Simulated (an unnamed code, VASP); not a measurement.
**One calculation of Al3InSb4, two programs**

File INCAR:

```
PREC = Accurate
ENCUT = 600
EDIFF = 1E-7
ISMEAR = 0
SIGMA = 0.02
LREAL = F
LASPH = T
NELM = 60
ALGO = Normal
ISIF = 3
LWAVE = F
LCHARG = F
GGA = PE
IBRION = 2
NSW = 100
EDIFFG = -0.01
```

KPOINTS

```
regular mesh
0
Gamma
  6 4 6
```

The input POSCAR:

```
Al3InSb4
1.0
    4.4797527007      0.0000000000      0.0000000000
    0.0000000000      8.9828475142      0.0000000000
    0.0000000000      0.0000000000      6.2498863872
Al In Sb
3 1 4
Direct
    0.0000000000      0.0000000000      0.9988003698
    0.5000000000      0.2435887836      0.4995790714
    0.5000000000      0.7564112164      0.4995790714
    0.0000000000      0.5000000000      0.9998617277
    0.5000000000      0.0000000000      0.2432439126
    0.0000000000      0.2393467270      0.7412810598
    0.5000000000      0.5000000000      0.2763737275
    0.0000000000      0.7606532730      0.7412810598
```

Input for the unnamed code:

```yaml
crystal:
  lattice:
    - [4.4797527007, 0.0, 0.0]
    - [0.0, 8.9828475142, 0.0]
    - [0.0, 0.0, 6.2498863872]
  atoms:
    - { symbol: Al, position: [0.0, 0.0, 0.9988003698] }
    - { symbol: Al, position: [0.5, 0.2435887836, 0.4995790714] }
    - { symbol: Al, position: [0.5, 0.7564112164, 0.4995790714] }
    - { symbol: In, position: [0.0, 0.5, 0.9998617277] }
    - { symbol: Sb, position: [0.5, 0.0, 0.2432439126] }
    - { symbol: Sb, position: [0.0, 0.239346727, 0.7412810598] }
    - { symbol: Sb, position: [0.5, 0.5, 0.2763737275] }
    - { symbol: Sb, position: [0.0, 0.760653273, 0.7412810598] }
basis:
  ecutwfc: 420
kpoints:
  mp_grid: { grid: [6, 4, 6] }
hamiltonian:
  xc: pbe
scf:
  occupations: { method: gaussian, width: 0.02 }
output:
  forces: true
  stress: true
  eigenvalues: true
relax:
  adjacent_minimum: "off"
  f_tol: 0.01
  max_steps: 80
  cell: { stress_tol: 0.05 }
```

Alike in both runs: task relaxation of cell and atoms; functional PBE; k mesh 6 × 4 × 6; occupations gaussian, width 0.02 eV; no spin polarisation.

```csv
,VASP,unnamed code
version,VASP 6.6.1,unnamed code
potentials or method,"VASP PAW PBE potentials, release 64 (Al, In_d, Sb), cutoff 600 eV","scalar-relativistic, plane waves, PAW"
valence electrons in the cell,42,82
```

```tsv
	VASP	unnamed code	unnamed code less VASP
gap on the k mesh at the Fermi level, each at its own relaxed structure (eV)	0.72	0.73	+0.013
relaxed volume (Å³/atom)	31.65	31.57	-0.082
relaxed length of the cell vector where the two differ most (Å)	6.323	6.317	-0.0057
```

VASP's potentials hold 42 valence electrons a cell and the unnamed code's 82, so a difference there can come from the potentials and not from the codes.

Neither program's run includes spin-orbit coupling.

Time and hardware:

|  | unnamed code | VASP |
| --- | --- | --- |
| wall time | 257 s | not given |
| run on | 1 thread | 1 core |
| processor | Arm Neoverse V2 | virtual AMD Turin |
| launch command | `dft run input.yaml --threads 1 --pin off --max-ram 2560MiB --backend cpu --events-out ev --progress --plain --runs-dir out` | `mpirun -np 1 vasp_std > vasp.out` |

Each time is that of a single run on a shared host, so it is rough. The unnamed code's time covers its whole relaxation, of 5 steps. The unnamed code was a development build.
